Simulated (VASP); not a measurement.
Input of a VASP 6.6.1 run:

The input INCAR:

```
ALGO = Normal ; EDIFF = 1E-6
ENCUT = 520 ; GGA = PE
ISIF = 2 ; ISMEAR = 0
LASPH = T ; LCHARG = F
LREAL = F ; LWAVE = F
NBANDS = 16 ; NELM = 80
PREC = Accurate ; SIGMA = 0.1
```

File KPOINTS:

```
k-points
0
Gamma
  6 6 6
```

File POSCAR:

```
BAs
1.0
   -0.0003078887     -2.4057098003     -2.4055584946
   -2.4060485096     -0.0001262728     -2.4057349708
    2.4026645349      2.4028724751     -4.8077556164
B As
2 2
Direct
    0.6249793155      0.6249489934      0.1250693771
    0.1249567617      0.1249901112      0.6250733266
    0.2500403460      0.2500144438      0.2499270887
    0.7500235766      0.7500464515      0.7499302076
```

Potentials or basis: VASP PAW PBE potentials, release 64 (B, As).

Run with:

```bash
$ cat potpaw_PBE.64/B/POTCAR potpaw_PBE.64/As/POTCAR > POTCAR
$ mpirun -np 1 vasp_std > vasp.out
```

(1) What does it give for the band gap on the k mesh?

(2) Estimate the pressure.

Answers

(1) 1.28 eV.

(2) 0.6 GPa.

Run time: the PBE single point behind this (4 atoms in its input) took 1.7 min on one MPI rank of AMD EPYC 7R13 (Zen 3). The host was shared with other jobs, which can slow a run.
